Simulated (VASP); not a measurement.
Input of a VASP 6.6.1 run:

INCAR

```
PREC = Accurate
ENCUT = 500
EDIFF = 1E-6
ISMEAR = 1
SIGMA = 0.1
LREAL = False
LASPH = True
NELM = 120
ALGO = Normal
ISIF = 2
LWAVE = False
LCHARG = False
GGA = PS
NBANDS = 21
GGA_COMPAT = False
```

KPOINTS

```
regular mesh
0
Gamma
  18 18 9
```

Contents of POSCAR:

```
W
1.0
    2.7515589503      0.0000000000      0.0000000000
   -1.3757794751      2.3829199509      0.0000000000
    0.0000000000      0.0000000000      4.8931112135
W
2
Direct
    0.3333333333      0.6666666667      0.2500000000
    0.6666666667      0.3333333333      0.7500000000
```

Potentials or basis: VASP PAW PBE potentials, release 64 (W_sv).

Run with:

```sh
$ cat potpaw_PBE.64/W_sv/POTCAR > POTCAR
$ mpirun -np 1 vasp_std > vasp.out
```

Task: Estimate the band gap on the k mesh.

Result: Zero (bands 14 and 15 overlap by 1.77 eV).

Task: Estimate the pressure.

Result: 0.6 GPa.

Stress tensor (GPa, compression positive):
```
0.68 0.00 0.00
0.00 0.68 0.00
0.00 0.00 0.44
```

Caveat: the PAW data sets were made with another functional, which shifts forces and pressure a little; spin-orbit coupling is left out, which moves the levels of the heavy elements.

The PBEsol single point behind this (2 atoms in its input) took 68 s on one MPI rank of Intel Xeon 8481C. The host was shared with other jobs, which can slow a run.
